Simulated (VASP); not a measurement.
Here is a VASP 6.6.1 calculation.

The input INCAR:

```
PREC = Accurate
ENCUT = 500
EDIFF = 1E-6
ISMEAR = 0
SIGMA = 0.01
LREAL = F
LASPH = T
NELM = 120
ALGO = Normal
ISIF = 2
LWAVE = F
LCHARG = F
GGA = PE
NBANDS = 15
GGA_COMPAT = F
```

The input KPOINTS:

```
Automatic mesh
0
Gamma
  4 4 4
```

Contents of POSCAR:

```
KBr
1.0
    0.0000000000      3.6882992926      3.6882992926
    3.6882992926      0.0000000000      3.6882992926
    3.6882992926      3.6882992926      0.0000000000
K Br
1 1
Direct
    0.0000000000      0.0000000000      0.0000000000
    0.2500000000      0.2500000000      0.2500000000
```

Potentials or basis: VASP PAW PBE potentials, release 64 (K_sv, Br).

Launch:

```sh
$ cat potpaw_PBE.64/K_sv/POTCAR potpaw_PBE.64/Br/POTCAR > POTCAR
$ mpirun -np 1 vasp_std > vasp.out
```

Problem. Estimate the pressure.

Solution. 0.3 GPa.

Problem. Estimate the band gap on the k mesh.

Solution. 4.28 eV (least direct gap 4.30 eV).

Caveat: the structure was generated, so it needn't be the stable form of KBr. A k mesh can miss the band edges.

Run time: the PBE single point behind this (2 atoms in its input) needed 13 s of wall time on one MPI rank of Intel Xeon Platinum 8375C (Ice Lake). The host was shared with other jobs.
